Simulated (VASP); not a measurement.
# LiTlTe2 (P-4m2) in VASP: further runs

LiTlTe2 is run at these levels: r2SCAN, PBE; tasks: single point.

All numbers are computed with VASP 6.6.1; they aren't measurements. Logs are shortened: lines on timing, memory, paths and dates and some standing lists are left out, and cuts for length are marked.

**1. The cell of the first run**

Symmetry: P-4m2, No. 115, tetragonal system. Conventional cell: a = 4.552 Å, b = 4.552 Å, c = 6.408 Å, α = 90.00°, β = 90.00°, γ = 90.00°. Li (site symmetry -4m2) has 4 Te at 2.71 Å within 3.6 Å. Within 3.6 Å of Te (site symmetry 2mm) lie 2 Li at 2.71 Å and 2 Tl at 2.86 Å. Within 3.8 Å of Tl (site symmetry -4m2) lie 4 Te at 2.86 Å.

**2. Single point, r2SCAN (33.19 Å³/atom)**

POSCAR reads:

```
LiTlTe2
1.0
    4.5515531464      0.0000000000      0.0000000000
    0.0000000000      4.5515531464      0.0000000000
    0.0000000000      0.0000000000      6.4080668025
Li Te Tl
1 2 1
Direct
    0.0000000000      0.0000000000      0.0000000000
    0.0000000000      0.5000000000      0.2309160861
    0.5000000000      0.0000000000      0.7690839139
    0.5000000000      0.5000000000      0.5000000000
```

INCAR.step1 reads:

```
SYSTEM = LiTlTe2
PREC = Accurate
ENCUT = 520
ISMEAR = 0
SIGMA = 0.01
LREAL = .FALSE.
LASPH = .TRUE.
NELM = 80
NBANDS = 22
GGA = PE
ALGO = Normal
EDIFF = 1E-4
LWAVE = .TRUE.
LCHARG = .FALSE.
```

INCAR.step2 reads:

```
SYSTEM = LiTlTe2
PREC = Accurate
ENCUT = 520
EDIFF = 1E-7
ISMEAR = 0
SIGMA = 0.01
LREAL = .FALSE.
LASPH = .TRUE.
NELM = 80
ALGO = Normal
ISIF = 2
LWAVE = .FALSE.
LCHARG = .TRUE.
METAGGA = R2SCAN
LMIXTAU = .TRUE.
LELF = .TRUE.
LVHAR = .TRUE.
NBANDS = 22
ISTART = 1
```

KPOINTS reads:

```
Automatic mesh
0
G
  4 4 4
  0 0 0
```

Potentials or basis: VASP PAW PBE potentials, release 64 (Li_sv, Te, Tl_d).

Run with:

```bash
> cat potpaw_PBE.64/Li_sv/POTCAR potpaw_PBE.64/Te/POTCAR potpaw_PBE.64/Tl_d/POTCAR > POTCAR
> cp INCAR.step1 INCAR
> mpirun -np 1 vasp_std > vasp.out
> cp INCAR.step2 INCAR
> mpirun -np 1 vasp_std > vasp.out
```

OUTCAR:

```text
SYSTEM = LiTlTe2
   PREC = Accurate
   ENCUT = 520
   EDIFF = 1E-7
   ISMEAR = 0
   LREAL = .FALSE.
   LASPH = .TRUE.
   NELM = 80
   ISIF = 2
   METAGGA = R2SCAN
   ISTART = 1

 ion  position               nearest neighbor table
   1  0.000  0.000  0.000-   2 2.71   3 2.71   2 2.71   3 2.71
   2  0.000  0.500  0.231-   1 2.71   1 2.71   4 2.86   4 2.86
   3  0.500  0.000  0.769-   1 2.71   1 2.71   4 2.86   4 2.86
   4  0.500  0.500  0.500-   2 2.86   3 2.86   3 2.86   2 2.86

  LATTYP: Found a simple tetragonal cell.
 ALAT       =     4.5515531464
 C/A-ratio  =     1.4078857472

  Lattice vectors:

 A1 = (   4.5515531464,   0.0000000000,   0.0000000000)
 A2 = (   0.0000000000,   4.5515531464,   0.0000000000)
 A3 = (   0.0000000000,   0.0000000000,   6.4080668025)

Analysis of symmetry for initial positions (statically):
=====================================================================
 Subroutine PRICEL returns:
 Original cell was already a primitive cell.

 Routine SETGRP: Setting up the symmetry group for a
 simple tetragonal supercell.

 Subroutine GETGRP returns: Found  8 space group operations
 (whereof  8 operations were pure point group operations)
 out of a pool of 16 trial point group operations.

The static configuration has the point symmetry D_2d.

Analysis of symmetry for dynamics (positions and initial velocities):
=====================================================================
 Subroutine PRICEL returns:
 Original cell was already a primitive cell.

 Routine SETGRP: Setting up the symmetry group for a
 simple tetragonal supercell.

 Subroutine GETGRP returns: Found  8 space group operations
 (whereof  8 operations were pure point group operations)
 out of a pool of 16 trial point group operations.

The dynamic configuration has the point symmetry D_2d.

 Subroutine INISYM returns: Found  8 space group operations
 (whereof  8 operations are pure point group operations),
 and found     1 'primitive' translations

----------------------------------------------------------------------------------------

                                     Primitive cell

  volume of cell :     132.7536

  direct lattice vectors                    reciprocal lattice vectors
     4.551553146  0.000000000  0.000000000     0.219705223  0.000000000  0.000000000
     0.000000000  4.551553146  0.000000000     0.000000000  0.219705223  0.000000000
     0.000000000  0.000000000  6.408066802     0.000000000  0.000000000  0.156053305
[... 81 lines left out ...]
   EDIFF  = 0.1E-06   stopping-criterion for ELM
   LREAL  =      F    real-space projection
   EDIFFG = 0.1E-05   stopping-criterion for IOM
   NSW    =      0    number of steps for IOM
   IBRION =     -1    ionic relax: 0-MD 1-quasi-New 2-CG
   NFREE  =      0    steps in history (QN), initial steepest desc. (CG)
   ISIF   =      2    stress and relaxation
   ISYM   =      2    0-nonsym 1-usesym 2-fastsym
   POTIM  = 0.5000    time-step for ionic-motion
   TEBEG  =    0.0;   TEEND  =   0.0 temperature during run
   PSTRESS=    0.0 pullay stress
   NELECT =      28.0000    total number of electrons
   NUPDOWN=      -1.0000    fix difference up-down
   EMIN   =  10.00;   EMAX   =-10.00  energy-range for DOS
   EFERMI =   0.00;   METHOD = LEGACY
   ISMEAR =     0;   SIGMA  =   0.01  broadening in eV -4-tet -1-fermi 0-gaus
   EFERMI_NEDOS =   21; number of points for ismear=-14 and -15
   IALGO  =     38    algorithm
   IMIX   =      4    mixing-type and parameters
     AMIX     =   0.40;   BMIX     =  1.00
     AMIX_MAG =   1.60;   BMIX_MAG =  1.00
  volume/ion in A,a.u.               =      33.19       223.97
  Fermi-wavevector in a.u.,A,eV,Ry     =   0.974493  1.841525 12.920592  0.949637
  Thomas-Fermi vector in A             =   2.104957
   LORBIT       =      0    0 simple, 1 ext, 2 COOP (PROOUT), +10 PAW based schemes
   METAGGA = R2SCAN    functional components
   LHFCALC =     F    Hartree Fock is set to
   AEXX    =    0.0000 exact exchange contribution
   IVDW    =     0    specifies the selected vdW correction
   LEPSILON=     F    determine dielectric tensor
   LRPA    =     F    only Hartree local field effects (RPA)
 non-spin polarized calculation
 Gauss-broadening in eV      SIGMA  =   0.01
  energy-cutoff  :      520.00
  volume of cell :      132.75
 maximum number of plane-waves:      3600
 NGX is ok and might be reduce to    36

 number of electron      28.0000014 magnetization

 Free energy of the ion-electron system (eV)
  ---------------------------------------------------
  ext. energy  EPLUGINS =         0.00000000
  ---------------------------------------------------
  free energy    TOTEN  =      -108.56171222 eV

  energy without entropy =     -108.56171222  energy(sigma->0) =     -108.56171222

 E-fermi :   2.9735     XC(G=0):  -8.6038

 val. band max:        2.8164716515   @ k =   0.0000   0.0000   0.0000
 cond. band min:       3.2602763407   @ k =   0.0000   0.0000   0.0000
 fundamental gap:      0.4438046893
 Fermi energy:         2.9734631752

 k-point     1 :       0.0000    0.0000    0.0000
  band No.  band energies     occupation
      1     -43.8772      2.00000
      2      -9.1555      2.00000
      3      -8.7746      2.00000
      4      -8.7746      2.00000
      5      -8.7111      2.00000
      6      -8.6144      2.00000
[... 439 lines left out ...]
     21       9.9236      0.00000
     22      11.0254      0.00000

------------------------ aborting loop because EDIFF is reached ----------------------------------------

  FORCE on cell =-STRESS in cart. coord.  units (eV):
  Direction    XX          YY          ZZ          XY          YZ          ZX
  --------------------------------------------------------------------------------------
  -------------------------------------------------------------------------------------
  Total        0.8696545      0.8696545      0.7887323      0.0000000      0.0000000      0.0000000
  in kB       10.4956921     10.4956921      9.5190572      0.0000000      0.0000000      0.0000000
  external PRESSURE =      10.1701471 kB  Pullay stress =       0.0000000 kB

 VOLUME and BASIS-vectors are now :
 -----------------------------------------------------------------------------
  energy-cutoff  :      520.00
  volume of cell :      132.75
      direct lattice vectors                 reciprocal lattice vectors
     4.551553146  0.000000000  0.000000000     0.219705223  0.000000000  0.000000000
     0.000000000  4.551553146  0.000000000     0.000000000  0.219705223  0.000000000
     0.000000000  0.000000000  6.408066802     0.000000000  0.000000000  0.156053305

 POSITION                                       TOTAL-FORCE (eV/Angst)
 -----------------------------------------------------------------------------------
      0.00000      0.00000      0.00000        -0.000000     -0.000000      0.000000
      0.00000      2.27578      1.47973         0.000000     -0.000000     -0.115626
      2.27578      0.00000      4.92834        -0.000000     -0.000000      0.115626
      2.27578      2.27578      3.20403         0.000000      0.000000      0.000000
 -----------------------------------------------------------------------------------
    total drift:                                0.000000      0.000000      0.000000

  FREE ENERGIE OF THE ION-ELECTRON SYSTEM (eV)
  ---------------------------------------------------
  free  energy   TOTEN  =      -108.5617122224 eV

  energy  without entropy=     -108.5617122224  energy(sigma->0) =     -108.56171222
```

OUTCAR.step1:

```text
SYSTEM = LiTlTe2
   PREC = Accurate
   ENCUT = 520
   ISMEAR = 0
   LREAL = .FALSE.
   LASPH = .TRUE.
   NELM = 80
[... 670 lines left out ...]
      0.00000      2.27578      1.47973         0.000000     -0.000000     -0.289766
      2.27578      0.00000      4.92834         0.000000     -0.000000      0.289766
      2.27578      2.27578      3.20403         0.000000      0.000000      0.000000
 -----------------------------------------------------------------------------------
    total drift:                                0.000000      0.000000      0.000000

  FREE ENERGIE OF THE ION-ELECTRON SYSTEM (eV)
  ---------------------------------------------------
  free  energy   TOTEN  =       -12.1041346251 eV

  energy  without entropy=      -12.1041346251  energy(sigma->0) =      -12.10413463
```

OSZICAR.step1:

```text
N       E                     dE             d eps       ncg     rms          rms(c)
DAV:   1     0.132454678437E+03    0.13245E+03   -0.11304E+04   792   0.110E+03
DAV:   2    -0.476650674838E+01   -0.13722E+03   -0.13370E+03   974   0.217E+02
DAV:   3    -0.122425174325E+02   -0.74760E+01   -0.74342E+01  1284   0.435E+01
DAV:   4    -0.125416835948E+02   -0.29917E+00   -0.29785E+00  1198   0.776E+00
DAV:   5    -0.125452301745E+02   -0.35466E-02   -0.35465E-02  1098   0.844E-01    0.686E+00
DAV:   6    -0.121523382994E+02    0.39289E+00   -0.76390E-01   846   0.653E+00    0.510E+00
DAV:   7    -0.121020529869E+02    0.50285E-01   -0.42107E-01   960   0.378E+00    0.187E+00
DAV:   8    -0.121023252088E+02   -0.27222E-03   -0.72427E-02   888   0.184E+00    0.464E-01
DAV:   9    -0.121032142415E+02   -0.88903E-03   -0.51832E-03  1000   0.446E-01    0.227E-01
DAV:  10    -0.121038485193E+02   -0.63428E-03   -0.74529E-04   886   0.145E-01    0.978E-02
DAV:  11    -0.121041351531E+02   -0.28663E-03   -0.36840E-04   746   0.109E-01    0.330E-02
DAV:  12    -0.121041346251E+02    0.52801E-06   -0.19999E-05   570   0.266E-02
   1 F= -.12104135E+02 E0= -.12104135E+02  d E =-.238975E-42
```

It took 86 s on 1 thread of Intel Xeon 6975P-C (Granite Rapids), shared host; peak memory 0.28 GiB.

What came out:

| Property | Result |
| --- | --- |
| Free energy | -108.5617 eV |
| Largest force | 0.116 eV/Å |
| Band gap on the k mesh | 0.44 eV |

Forces on the atoms (eV/Å):
```
Li   0.000  0.000  0.000
Te   0.000  0.000 -0.116
Te   0.000  0.000  0.116
Tl   0.000  0.000  0.000
```

Caveat: the cutoff is under 1.25 times the usual one of these potentials, so pressure, stress and relaxed cells hold a basis-set (Pulay) error; the PAW data sets were made with another functional, which shifts forces and pressure a little; spin-orbit coupling is left out, which moves the levels of the heavy elements. A k mesh can miss the band edges.

**3. Single point, PBE (34.00 Å³/atom)**

This run uses another cell than the first one, of 34.00 Å³/atom.

INCAR reads:

```
ALGO = Normal ; EDIFF = 1E-6
ENCUT = 520 ; GGA = PE
ISIF = 2 ; ISMEAR = 0
LASPH = True ; LCHARG = False
LREAL = False ; LWAVE = False
NBANDS = 22 ; NELM = 60
PREC = Accurate ; SIGMA = 0.01
```

KPOINTS reads:

```
k-points
0
Gamma
  4 4 4
```

POSCAR reads:

```
LiTlTe2
1.0
    4.6111755905      0.0000000000      0.0000000000
    0.0000000000      4.6111755905      0.0000000000
    0.0000000000      0.0000000000      6.3970071331
Li Te Tl
1 2 1
Direct
    0.0000000000      0.0000000000      0.0000000000
    0.0000000000      0.5000000000      0.2268560347
    0.5000000000      0.0000000000      0.7731439653
    0.5000000000      0.5000000000      0.5000000000
```

Potentials or basis: VASP PAW PBE potentials, release 64 (Li_sv, Te, Tl_d).

Run with:

```bash
> cat potpaw_PBE.64/Li_sv/POTCAR potpaw_PBE.64/Te/POTCAR potpaw_PBE.64/Tl_d/POTCAR > POTCAR
> mpirun -np 1 vasp_std > vasp.out
```

Run time: 31 s. Hardware: 1 thread of Intel Xeon 6975P-C (Granite Rapids), shared host; peak memory 0.26 GiB.

The run converged. Its results:

```
Free energy            : -12.1436 eV
Largest force          : 0.083 eV/Å
Band gap on the k mesh : 0.13 eV
```

Forces in eV/Å, atoms in the order of the input:
```
Li   0.000  0.000  0.000
Te   0.000  0.000 -0.083
Te   0.000  0.000  0.083
Tl   0.000  0.000  0.000
```

Levels at points of the mesh, in eV from the valence-band top:
```
           k point  band 10  band 11  band 12  band 13  band 14  band 15  band 16  band 17  band 18  band 19
(0.00, 0.00, 0.00)    -1.71    -1.71    -0.22     0.00     0.00     0.13     2.67     4.26     4.43     4.43
(0.50, 0.00, 0.00)    -2.19    -2.05    -1.77    -1.01    -0.49     1.66     4.41     4.84     5.04     5.38
(0.50, 0.50, 0.00)    -2.15    -2.07    -1.67    -1.67    -1.04     0.75     2.68     2.68     5.13     7.99
(0.00, 0.00, 0.50)    -1.47    -1.20    -1.20    -0.79    -0.79     1.45     2.75     4.30     5.44     5.52
(0.50, 0.00, 0.50)    -2.96    -0.95    -0.90    -0.49    -0.48     0.19     4.18     4.36     4.97     5.46
(0.50, 0.50, 0.50)    -2.79    -1.99    -1.99    -1.85    -1.50     2.44     4.63     4.63     5.76     5.89
```

Caveat: the cutoff is under 1.25 times the usual one of these potentials, so pressure, stress and relaxed cells hold a basis-set (Pulay) error; spin-orbit coupling is left out, which moves the levels of the heavy elements. A k mesh can miss the band edges.

[end of part 1 of 2]
